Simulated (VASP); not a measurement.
# Si4Ni2Cl in VASP: a series of runs

The runs below take Si4Ni2Cl through single point, with PBE+D3(BJ).

Everything below comes from runs of VASP 6.6.1. Logs are shortened: lines on timing, memory, paths and dates and some standing lists are left out, and cuts for length are marked.

## 1. The cell of the first run

The cell holds a slab with vacuum, 7 atoms: a = 3.805 Å, b = 3.805 Å, c = 21.958 Å, α = 90.00°, β = 90.00°, γ = 120.00°.

## 2. Single point, PBE+D3(BJ)

INCAR

```
SYSTEM = Si4Ni2Cl
ALGO = Normal ; DIPOL = 0.5 0.5 0.322
EDIFF = 1E-6 ; ENCUT = 520
GGA = PE ; IDIPOL = 3
ISIF = 2 ; ISMEAR = 0
IVDW = 12 ; LASPH = .True.
LCHARG = .True. ; LDIPOL = .True.
LELF = .True. ; LREAL = .False.
LVACPOTAV = .True. ; LVHAR = .True.
LWAVE = .False. ; NBANDS = 30
NELM = 80 ; PREC = Accurate
SIGMA = 0.1
```

KPOINTS

```
k-points
0
Gamma
  9 9 1
  0 0 0
```

POSCAR

```
Si4Ni2Cl
1.0
    3.8050033500      0.0000000000      0.0000000000
   -1.9025016750      3.2952295626      0.0000000000
    0.0000000000      0.0000000000     21.9577179380
Si Ni Cl
4 2 1
Direct
    0.0000000000      0.0000000000      0.1821682932
    0.3333333333      0.6666666667      0.2529127174
    0.6666666667      0.3333333333      0.3239192436
    0.0000000000      0.0000000000      0.3897362177
    0.6666666667      0.3333333333      0.2175405053
    0.3333333333      0.6666666667      0.3579573843
    0.0000000000      0.5000000000      0.5309166449
```

Potentials or basis: VASP PAW PBE potentials, release 64 (Si, Ni, Cl).

Started as:

```bash
$ cat potpaw_PBE.64/Si/POTCAR potpaw_PBE.64/Ni/POTCAR potpaw_PBE.64/Cl/POTCAR > POTCAR
$ mpirun -np 1 vasp_std > vasp.out
```

OUTCAR:

```text
SYSTEM = Si4Ni2Cl
   EDIFF = 1E-6
   ENCUT = 520
   GGA = PE
   ISIF = 2
   ISMEAR = 0
   IVDW = 12
   LASPH = .True.
   LREAL = .False.
   NELM = 80
   PREC = Accurate
 IVDW          = 12

 ion  position               nearest neighbor table
   1  0.000  0.000  0.182-   5 2.33   5 2.33   5 2.33   2 2.69   2 2.69   2 2.69
   2  0.333  0.667  0.253-   6 2.31   5 2.33   5 2.33   5 2.33   1 2.69   1 2.69   1 2.69   3 2.69
                             3 2.69   3 2.69
   3  0.667  0.333  0.324-   6 2.32   6 2.32   6 2.32   5 2.34   4 2.63   4 2.63   4 2.63   2 2.69
                             2 2.69   2 2.69
   4  0.000  0.000  0.390-   6 2.30   6 2.30   6 2.30   3 2.63   3 2.63   3 2.63
   5  0.667  0.333  0.218-   2 2.33   1 2.33   2 2.33   1 2.33   1 2.33   2 2.33   3 2.34
   6  0.333  0.667  0.358-   4 2.30   4 2.30   4 2.30   2 2.31   3 2.32   3 2.32   3 2.32
   7  0.000  0.500  0.531-

  LATTYP: Found a hexagonal cell.
 ALAT       =     3.8050033500
 C/A-ratio  =     5.7707486481

  Lattice vectors:

 A1 = (   3.8050033500,   0.0000000000,   0.0000000000)
 A2 = (  -1.9025016750,   3.2952295626,   0.0000000000)
 A3 = (   0.0000000000,   0.0000000000,  21.9577179380)

Analysis of symmetry for initial positions (statically):
=====================================================================
 Subroutine PRICEL returns:
 Original cell was already a primitive cell.

 Routine SETGRP: Setting up the symmetry group for a
 hexagonal supercell.

 Subroutine GETGRP returns: Found  2 space group operations
 (whereof  2 operations were pure point group operations)
 out of a pool of 24 trial point group operations.

The static configuration has the point symmetry C_1h.

Analysis of symmetry for dynamics (positions and initial velocities):
=====================================================================
 Subroutine PRICEL returns:
 Original cell was already a primitive cell.

 Routine SETGRP: Setting up the symmetry group for a
 hexagonal supercell.

 Subroutine GETGRP returns: Found  2 space group operations
 (whereof  2 operations were pure point group operations)
 out of a pool of 24 trial point group operations.

The dynamic configuration has the point symmetry C_1h.

 Subroutine INISYM returns: Found  2 space group operations
 (whereof  2 operations are pure point group operations),
 and found     1 'primitive' translations

----------------------------------------------------------------------------------------
[... 111 lines left out ...]
   TEBEG  =    0.0;   TEEND  =   0.0 temperature during run
   PSTRESS=    0.0 pullay stress
   NELECT =      43.0000    total number of electrons
   NUPDOWN=      -1.0000    fix difference up-down
   EMIN   =  10.00;   EMAX   =-10.00  energy-range for DOS
   EFERMI =   0.00;   METHOD = LEGACY
   ISMEAR =     0;   SIGMA  =   0.10  broadening in eV -4-tet -1-fermi 0-gaus
   EFERMI_NEDOS =   21; number of points for ismear=-14 and -15
   IALGO  =     38    algorithm
   IMIX   =      4    mixing-type and parameters
     AMIX     =   0.40;   BMIX     =  1.00
     AMIX_MAG =   1.60;   BMIX_MAG =  1.00
  volume/ion in A,a.u.               =      39.33       265.42
  Fermi-wavevector in a.u.,A,eV,Ry     =   0.881634  1.666047 10.575517  0.777279
  Thomas-Fermi vector in A             =   2.002157
   LORBIT       =      0    0 simple, 1 ext, 2 COOP (PROOUT), +10 PAW based schemes
   GGA     = PE    functional components
   LHFCALC =     F    Hartree Fock is set to
   AEXX    =    0.0000 exact exchange contribution
   IVDW    =    12    specifies the selected vdW correction
   LEPSILON=     F    determine dielectric tensor
   LRPA    =     F    only Hartree local field effects (RPA)
 non-spin polarized calculation
 Gauss-broadening in eV      SIGMA  =   0.10
  energy-cutoff  :      520.00
  volume of cell :      275.31
 maximum number of plane-waves:      7453
   NGX = 15   NGY = 15   NGZ = 81

 dipolmoment           0.000000      0.000000     -0.008997 electrons x Angstroem

 number of electron      43.0000007 magnetization

 dipolmoment           0.000000      0.000000      0.272206 electrons x Angstroem

 Free energy of the ion-electron system (eV)
  ---------------------------------------------------
  ext. energy  EPLUGINS =         0.00000000
  ---------------------------------------------------
  free energy    TOTEN  =       -34.20034621 eV

  energy without entropy =      -34.17261559  energy(sigma->0) =      -34.18648090

 E-fermi :  -0.9939     XC(G=0):  -5.0527

 val. band max:       -0.9950600994   @ k =   0.1111   0.0000   0.0000
 cond. band min:      -0.9926609602   @ k =   0.2222  -0.0000   0.0000
 fundamental gap:      0.0023991392
 Fermi energy:        -0.9939348435

 k-point     1 :       0.0000    0.0000    0.0000
  band No.  band energies     occupation
      1     -13.9658      2.00000
      2     -13.6683      2.00000
      3     -11.9508      2.00000
      4      -8.5392      2.00000
      5      -5.6794      2.00000
      6      -5.6739      2.00000
[... 781 lines left out ...]
     29       4.0218      0.00000
     30       5.1690      0.00000

 [... further k-points ...]

------------------------ aborting loop because EDIFF is reached ----------------------------------------

 Edisp (eV)   -2.00888

 E8    (eV) :    -0.8670

  FORCE on cell =-STRESS in cart. coord.  units (eV):
  Direction    XX          YY          ZZ          XY          YZ          ZX
  --------------------------------------------------------------------------------------
  -------------------------------------------------------------------------------------
  Total      -3.04067    -3.30174    -2.91297     0.22609    -0.12953    -0.22436
  in kB     -17.69504   -19.21433   -16.95190     1.31574    -0.75381    -1.30564
  external pressure =      -17.95 kB  Pullay stress =        0.00 kB

 VOLUME and BASIS-vectors are now :
 -----------------------------------------------------------------------------
  energy-cutoff  :      520.00
  volume of cell :      275.31
      direct lattice vectors                 reciprocal lattice vectors
     3.805003350  0.000000000  0.000000000     0.262811858  0.151734497  0.000000000
    -1.902501675  3.295229563  0.000000000     0.000000000  0.303468994  0.000000000
     0.000000000  0.000000000 21.957717938     0.000000000  0.000000000  0.045542073

 POSITION                                       TOTAL-FORCE (eV/Angst)
 -----------------------------------------------------------------------------------
      0.00000      0.00000      4.00000        -0.003048     -0.001760      0.667233
     -0.00000      2.19682      5.55339         0.027435      0.015840     -0.475646
      1.90250      1.09841      7.11253        -0.016180     -0.009342      0.177404
      0.00000      0.00000      8.55772        -0.041966     -0.024229      0.975653
      1.90250      1.09841      4.77669         0.007152      0.004129     -0.285092
     -0.00000      2.19682      7.85993         0.061772      0.035664     -0.311625
     -0.95125      1.64761     11.65772        -0.035165     -0.020303     -0.747927
 -----------------------------------------------------------------------------------
    total drift:                                0.000048      0.000027      0.000894

  FREE ENERGIE OF THE ION-ELECTRON SYSTEM (eV)
  ---------------------------------------------------
  free  energy   TOTEN  =       -36.2092300724 eV

  energy  without entropy=      -36.1814994596  energy(sigma->0) =      -36.19536477

 vacuum level on the upper side and lower side of the slab         7.390         3.462
```

stdout:

```text
POSCAR found type information on POSCAR SiNiCl
 POSCAR found :  3 types and       7 ions
 scaLAPACK will be used
 LDA part: xc-table for (Slater+PW92), standard interpolation
 POSCAR, INCAR and KPOINTS ok, starting setup
 FFT: planning ... GRIDC
 FFT: planning ... GRID_SOFT
 FFT: planning ... GRID
 WAVECAR not read
 entering main loop
 -----------------------------------------------------------------------------
|                                                                             |
|           W    W    AA    RRRRR   N    N  II  N    N   GGGG   !!!           |
|           W    W   A  A   R    R  NN   N  II  NN   N  G    G  !!!           |
|           W    W  A    A  R    R  N N  N  II  N N  N  G       !!!           |
|           W WW W  AAAAAA  RRRRR   N  N N  II  N  N N  G  GGG   !            |
|           WW  WW  A    A  R   R   N   NN  II  N   NN  G    G                |
|           W    W  A    A  R    R  N    N  II  N    N   GGGG   !!!           |
|                                                                             |
|     Did not find any points to average over, which means that no vacuum     |
|     field-free region was found. Please increase the size of  your cell     |
|     in the dimension of the dipole correction to obtain accurate            |
|     workfunction values.                                                    |
|                                                                             |
 -----------------------------------------------------------------------------
```

Run time: 5.6 min. Hardware: 1 thread of Intel Xeon 6975P-C (Granite Rapids), shared host; peak memory 0.46 GiB.

What came out:

```yaml
Free_energy: -36.2092 eV
Largest_force: 0.977 eV/Å
Band_gap_on_the_k_mesh: zero (an odd number of electrons rules out a gap without spin polarisation)
Dispersion_energy_per_atom: -0.287 eV
```

Forces on the atoms (eV/Å):
```
Si  -0.003 -0.002  0.667
Si   0.027  0.016 -0.476
Si  -0.016 -0.009  0.177
Si  -0.042 -0.024  0.976
Ni   0.007  0.004 -0.285
Ni   0.062  0.036 -0.312
Cl  -0.035 -0.020 -0.748
```

Levels at points of the mesh, in eV from the Fermi level:
| k point | band 18 | band 19 | band 20 | band 21 | band 22 | band 23 | band 24 | band 25 | band 26 | band 27 |
| --- | --- | --- | --- | --- | --- | --- | --- | --- | --- | --- |
| (0.00, 0.00, 0.00) | 0.07 | 0.18 | 0.20 | 1.32 | 1.75 | 1.81 | 1.81 | 2.37 | 2.69 | 2.70 |

Caveat: an odd number of electrons without spin polarisation forces a metal; a magnetic or distorted state may lie lower.

(Part 1 of 2 ends here.)

The gap in the log of VASP goes by the Fermi energy; the results here count the filled bands.